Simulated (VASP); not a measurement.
# InSe (R3m) in VASP: single point with PBE

Aim: the single point of InSe with PBE.

Everything below comes from runs of VASP 6.6.1. Logs are shortened: lines on timing, memory, paths and dates and some standing lists are left out, and cuts for length are marked.

**The experiment to reproduce.**

“The Interaction of Hydrogen with the van der Waals Crystal γ-InSe”, 2020, pmc:7321205 reports, for a bulk crystal of InSe at 300 K: band gap 1.25 eV.

The results are compared with them further down.

## 1. The cell of the first run

It takes space group R3m (No. 160, trigonal). The conventional cell has a = 4.089 Å, b = 4.089 Å, c = 27.605 Å, α = 90.00°, β = 90.00°, γ = 120.00°. Within 3.5 Å of In (site symmetry 3m) lie 3 Se at 2.68 Å and 1 In at 2.83 Å. Within 3.5 Å of In (site symmetry 3m) lie 3 Se at 2.68 Å and 1 In at 2.83 Å. Within 3.5 Å of Se (site symmetry 3m) lie 3 In at 2.68 Å. Se (site symmetry 3m) has 3 In at 2.68 Å within 3.5 Å.

## 2. Single point, PBE

File INCAR:

```
  ALGO = Normal
  EDIFF = 1E-7
  ENCUT = 520
  GGA = PE
  ISIF = 2
  ISMEAR = 0
  LASPH = True
  LCHARG = True
  LELF = True
  LREAL = False
  LVHAR = True
  LWAVE = False
  NBANDS = 27
  NELM = 60
  PREC = Accurate
  SIGMA = 0.02
```

File KPOINTS:

```
k-points
0
Gamma
  12 12 12
```

File POSCAR:

```
InSe
1.0
    2.0443778095      1.1803220787      9.2016007973
   -2.0443778095      1.1803220787      9.2016007973
    0.0000000000     -2.3606441573      9.2016007973
In Se
2 2
Direct
    0.0049162600      0.0049162600      0.0049162600
    0.1072657205      0.1072657205      0.1072657205
    0.6254901463      0.6254901463      0.6254901463
    0.8200278733      0.8200278733      0.8200278733
```

Potentials or basis: VASP PAW PBE potentials, release 64 (In_d, Se).

On the command line:

```sh
$ cat potpaw_PBE.64/In_d/POTCAR potpaw_PBE.64/Se/POTCAR > POTCAR
$ mpirun -np 1 vasp_std > vasp.out
```

OUTCAR:

```text
EDIFF = 1E-7
   ENCUT = 520
   GGA = PE
   ISIF = 2
   ISMEAR = 0
   LASPH = True
   LREAL = False
   NELM = 60
   PREC = Accurate

 ion  position               nearest neighbor table
   1  0.005  0.005  0.005-   3 2.68   3 2.68   3 2.68   2 2.83
   2  0.107  0.107  0.107-   4 2.68   4 2.68   4 2.68   1 2.83
   3  0.625  0.625  0.625-   1 2.68   1 2.68   1 2.68
   4  0.820  0.820  0.820-   2 2.68   2 2.68   2 2.68

  LATTYP: Found a trigonal (rhomboedric) cell.
 ALAT       =     9.4995840999
 COS(alpha) =     0.9073718205

  Lattice vectors:

 A1 = (   2.0443778095,   1.1803220787,   9.2016007973)
 A2 = (  -2.0443778095,   1.1803220787,   9.2016007973)
 A3 = (   0.0000000000,  -2.3606441573,   9.2016007973)

Analysis of symmetry for initial positions (statically):
=====================================================================
 Subroutine PRICEL returns:
 Original cell was already a primitive cell.

 Routine SETGRP: Setting up the symmetry group for a
 trigonal (rhombohedral) supercell.

 Subroutine GETGRP returns: Found  6 space group operations
 (whereof  6 operations were pure point group operations)
 out of a pool of 12 trial point group operations.

The static configuration has the point symmetry C_3v.

Analysis of symmetry for dynamics (positions and initial velocities):
=====================================================================
 Subroutine PRICEL returns:
 Original cell was already a primitive cell.

 Routine SETGRP: Setting up the symmetry group for a
 trigonal (rhombohedral) supercell.

 Subroutine GETGRP returns: Found  6 space group operations
 (whereof  6 operations were pure point group operations)
 out of a pool of 12 trial point group operations.

The dynamic configuration has the point symmetry C_3v.

 Subroutine INISYM returns: Found  6 space group operations
 (whereof  6 operations are pure point group operations),
 and found     1 'primitive' translations

----------------------------------------------------------------------------------------

                                     Primitive cell

  volume of cell :     133.2221

  direct lattice vectors                    reciprocal lattice vectors
     2.044377809  1.180322079  9.201600797     0.244573189  0.141204396  0.036225581
    -2.044377809  1.180322079  9.201600797    -0.244573189  0.141204396  0.036225581
     0.000000000 -2.360644157  9.201600797     0.000000000 -0.282408793  0.036225581

  length of vectors
     9.499584100  9.499584100  9.499584100     0.284722705  0.284722705  0.284722705

  position of ions in fractional coordinates (direct lattice)
     0.004916260  0.004916260  0.004916260
     0.107265721  0.107265721  0.107265721
     0.625490146  0.625490146  0.625490146
     0.820027873  0.820027873  0.820027873

  ion indices of the primitive-cell ions
   primitive index   ion index
                 1           1
                 2           2
                 3           3
                 4           4

----------------------------------------------------------------------------------------

 KPOINTS: k-points

Automatic generation of k-mesh.
 Grid dimensions read from file:
 generate k-points for:   12   12   12

 Generating k-lattice:

  Cartesian coordinates                     Fractional coordinates (reciprocal lattice)
     0.020381099  0.011767033  0.003018798     0.083333333  0.000000000 -0.000000000
    -0.020381099  0.011767033  0.003018798     0.000000000  0.083333333 -0.000000000
     0.000000000 -0.023534066  0.003018798     0.000000000  0.000000000  0.083333333

  Length of vectors
     0.023726892  0.023726892  0.023726892

  Shift w.r.t. Gamma in fractional coordinates (k-lattice)
     0.000000000  0.000000000  0.000000000

 Subroutine IBZKPT returns following result:
 ===========================================

 Found    189 irreducible k-points:

 Following reciprocal coordinates:
            Coordinates               Weight
  0.000000  0.000000  0.000000      1.000000
  0.083333  0.000000 -0.000000      6.000000
  0.166667 -0.000000 -0.000000      6.000000
  0.250000  0.000000 -0.000000      6.000000
  0.333333  0.000000 -0.000000      6.000000
  0.416667  0.000000 -0.000000      6.000000
[... 16 lines left out ...]
  0.500000  0.166667 -0.000000     12.000000
 -0.416667  0.166667 -0.000000     12.000000
 [... further k-points ...]
   k-points           NKPTS =    189   k-points in BZ     NKDIM =    189   number of bands    NBANDS=     27
   number of dos      NEDOS =    301   number of ions     NIONS =      4
   total plane-waves  NPLWV = 373248
   dimension x,y,z NGX =    72 NGY =   72 NGZ =   72
   dimension x,y,z NGXF=   144 NGYF=  144 NGZF=  144
   ions per type =               2   2
   NGX,Y,Z   is equivalent  to a cutoff of  12.60, 12.60, 12.60 a.u.
   NGXF,Y,Z  is equivalent  to a cutoff of  25.20, 25.20, 25.20 a.u.
 SYSTEM =  unknown system
   PREC   = accura    normal or accurate (medium, high low for compatibility)
   ISTART =      0    job   : 0-new  1-cont  2-samecut
   ICHARG =      2    charge: 1-file 2-atom 10-const
   ISPIN  =      1    spin polarized calculation?
   LNONCOLLINEAR =      F non collinear calculations
   LSORBIT =      F    spin-orbit coupling
   LASPH  =      T    aspherical Exc in radial PAW
   ENCUT  =  520.0 eV  38.22 Ry    6.18 a.u.  17.66 17.66 17.66*2*pi/ulx,y,z
   NELM   =     60;   NELMIN=  2; NELMDL= -5     # of ELM steps
   EDIFF  = 0.1E-06   stopping-criterion for ELM
   LREAL  =      F    real-space projection
   EDIFFG = 0.1E-05   stopping-criterion for IOM
   NSW    =      0    number of steps for IOM
   IBRION =     -1    ionic relax: 0-MD 1-quasi-New 2-CG
   NFREE  =      0    steps in history (QN), initial steepest desc. (CG)
   ISIF   =      2    stress and relaxation
   ISYM   =      2    0-nonsym 1-usesym 2-fastsym
   POTIM  = 0.5000    time-step for ionic-motion
   TEBEG  =    0.0;   TEEND  =   0.0 temperature during run
   PSTRESS=    0.0 pullay stress
   NELECT =      38.0000    total number of electrons
   NUPDOWN=      -1.0000    fix difference up-down
   EMIN   =  10.00;   EMAX   =-10.00  energy-range for DOS
   EFERMI =   0.00;   METHOD = LEGACY
   ISMEAR =     0;   SIGMA  =   0.02  broadening in eV -4-tet -1-fermi 0-gaus
   EFERMI_NEDOS =   21; number of points for ismear=-14 and -15
   IALGO  =     38    algorithm
   IMIX   =      4    mixing-type and parameters
     AMIX     =   0.40;   BMIX     =  1.00
     AMIX_MAG =   1.60;   BMIX_MAG =  1.00
  volume/ion in A,a.u.               =      33.31       224.76
  Fermi-wavevector in a.u.,A,eV,Ry     =   1.077649  2.036461 15.800813  1.161327
  Thomas-Fermi vector in A             =   2.213566
   LORBIT       =      0    0 simple, 1 ext, 2 COOP (PROOUT), +10 PAW based schemes
   GGA     = PE    functional components
   LHFCALC =     F    Hartree Fock is set to
   AEXX    =    0.0000 exact exchange contribution
   IVDW    =     0    specifies the selected vdW correction
   LEPSILON=     F    determine dielectric tensor
   LRPA    =     F    only Hartree local field effects (RPA)
 non-spin polarized calculation
 Gauss-broadening in eV      SIGMA  =   0.02
  energy-cutoff  :      520.00
  volume of cell :      133.22
 maximum number of plane-waves:      3622
   NGX = 35   NGY = 35   NGZ = 35

 number of electron      38.0000000 magnetization

 Free energy of the ion-electron system (eV)
  ---------------------------------------------------
  ext. energy  EPLUGINS =         0.00000000
  ---------------------------------------------------
  free energy    TOTEN  =       -14.22468538 eV

  energy without entropy =      -14.22468538  energy(sigma->0) =      -14.22468538

 E-fermi :   2.7741     XC(G=0):  -8.2222

 val. band max:        2.6452710829   @ k =   0.5000   0.5000   0.5000
 cond. band min:       3.3376681956   @ k =   0.5000   0.5000   0.5000
 fundamental gap:      0.6923971127
 Fermi energy:         2.7741180151

 k-point     1 :       0.0000    0.0000    0.0000
  band No.  band energies     occupation
      1     -11.7806      2.00000
      2     -11.6100      2.00000
      3     -11.6100      2.00000
      4     -11.5350      2.00000
      5     -11.5350      2.00000
      6     -11.5267      2.00000
[... 19 lines left out ...]
     26       8.4202      0.00000
     27       9.4383      0.00000

 k-point     2 :       0.0833    0.0000   -0.0000
  band No.  band energies     occupation
      1     -11.7802      2.00000
      2     -11.6301      2.00000
      3     -11.6090      2.00000
      4     -11.5575      2.00000
      5     -11.5308      2.00000
      6     -11.5283      2.00000
[... 19 lines left out ...]
     26       8.5103      0.00000
     27       9.4878      0.00000

 k-point     3 :       0.1667   -0.0000   -0.0000
  band No.  band energies     occupation
      1     -11.7822      2.00000
      2     -11.6761      2.00000
      3     -11.6127      2.00000
      4     -11.6070      2.00000
      5     -11.5325      2.00000
      6     -11.5191      2.00000
[... 19 lines left out ...]
     26       8.8627      0.00000
     27       9.2322      0.00000

 k-point     4 :       0.2500    0.0000   -0.0000
  band No.  band energies     occupation
      1     -11.7993      2.00000
      2     -11.7141      2.00000
      3     -11.6765      2.00000
      4     -11.6058      2.00000
      5     -11.5382      2.00000
      6     -11.5032      2.00000
[... 19 lines left out ...]
     26       9.2444      0.00000
     27       9.5167      0.00000

 k-point     5 :       0.3333    0.0000   -0.0000
  band No.  band energies     occupation
      1     -11.8348      2.00000
      2     -11.7310      2.00000
      3     -11.7255      2.00000
      4     -11.6060      2.00000
      5     -11.5439      2.00000
      6     -11.4874      2.00000
[... 19 lines left out ...]
     26       9.4377      0.00000
     27      10.1356      0.00000

 k-point     6 :       0.4167    0.0000   -0.0000
  band No.  band energies     occupation
      1     -11.8650      2.00000
      2     -11.7668      2.00000
      3     -11.7260      2.00000
      4     -11.6066      2.00000
      5     -11.5479      2.00000
      6     -11.4759      2.00000
[... 444 lines left out ...]
      1     -11.8114      2.00000
      2     -11.7223      2.00000
      3     -11.7020      2.00000
      4     -11.6094      2.00000
      5     -11.5364      2.00000
      6     -11.4997      2.00000
[... 19 lines left out ...]
     26       9.4383      0.00000
     27       9.8960      0.00000

 k-point    22 :       0.4167    0.1667   -0.0000
  band No.  band energies     occupation
      1     -11.8418      2.00000
      2     -11.7444      2.00000
      3     -11.7269      2.00000
      4     -11.6129      2.00000
      5     -11.5377      2.00000
      6     -11.4900      2.00000
[... 19 lines left out ...]
     26       9.6039      0.00000
     27       9.8125      0.00000

 k-point    23 :       0.5000    0.1667   -0.0000
  band No.  band energies     occupation
      1     -11.8655      2.00000
      2     -11.7725      2.00000
      3     -11.7263      2.00000
      4     -11.6159      2.00000
      5     -11.5386      2.00000
      6     -11.4831      2.00000
[... 19 lines left out ...]
     26       9.6621      0.00000
     27      10.2701      0.00000

 k-point    24 :      -0.4167    0.1667   -0.0000
  band No.  band energies     occupation
      1     -11.8742      2.00000
      2     -11.7822      2.00000
      3     -11.7257      2.00000
      4     -11.6170      2.00000
      5     -11.5389      2.00000
      6     -11.4806      2.00000
[... 19 lines left out ...]
     26       9.7332      0.00000
     27      10.4460      0.00000

 [... further k-points ...]

------------------------ aborting loop because EDIFF is reached ----------------------------------------

  FORCE on cell =-STRESS in cart. coord.  units (eV):
  Direction    XX          YY          ZZ          XY          YZ          ZX
  --------------------------------------------------------------------------------------
  -------------------------------------------------------------------------------------
  Total        0.0122846      0.0122846      0.0447754      0.0000000      0.0000000      0.0000000
  in kB        0.1477394      0.1477394      0.5384850      0.0000000      0.0000000      0.0000000
  external PRESSURE =       0.2779879 kB  Pullay stress =       0.0000000 kB

 VOLUME and BASIS-vectors are now :
 -----------------------------------------------------------------------------
  energy-cutoff  :      520.00
  volume of cell :      133.22
      direct lattice vectors                 reciprocal lattice vectors
     2.044377809  1.180322079  9.201600797     0.244573189  0.141204396  0.036225581
    -2.044377809  1.180322079  9.201600797    -0.244573189  0.141204396  0.036225581
     0.000000000 -2.360644157  9.201600797     0.000000000 -0.282408793  0.036225581

 POSITION                                       TOTAL-FORCE (eV/Angst)
 -----------------------------------------------------------------------------------
      0.00000      0.00000      0.13571         0.000000      0.000000      0.009833
      0.00000      0.00000      2.96105         0.000000     -0.000000     -0.009950
      0.00000      0.00000     17.26653         0.000000     -0.000000     -0.009857
      0.00000      0.00000     22.63671         0.000000      0.000000      0.009973
 -----------------------------------------------------------------------------------
    total drift:                                0.000000     -0.000000      0.000602

  FREE ENERGIE OF THE ION-ELECTRON SYSTEM (eV)
  ---------------------------------------------------
  free  energy   TOTEN  =       -14.2246853798 eV

  energy  without entropy=      -14.2246853798  energy(sigma->0) =      -14.22468538
```

Wall time 28 min (1 thread of Intel Xeon 6975P-C (Granite Rapids), shared host); peak memory 1.1 GiB.

Results:

```
Free energy            : -14.2247 eV
Pressure               : 0.0 GPa
Largest force          : 0.010 eV/Å
Band gap on the k mesh : 0.69 eV
```

Forces in eV/Å, atoms in the order of the input:
```
In   0.000  0.000  0.010
In   0.000  0.000 -0.010
Se   0.000  0.000 -0.010
Se   0.000  0.000  0.010
```

Caveat: spin-orbit coupling is left out, which moves the levels of the heavy elements.

## 3. Against experiment

Step 2. Measured gap of InSe: 1.25 eV (300 K; “The Interaction of Hydrogen with the van der Waals Crystal γ-InSe”, 2020, pmc:7321205). This calculation gives 0.69 eV (-0.56 eV). Spin-orbit coupling on In, Se is left out. The value is that of PBE on a finite k mesh, which can miss the band edges, without temperature or zero-point motion. Semilocal functionals fall short of measured gaps as a rule.
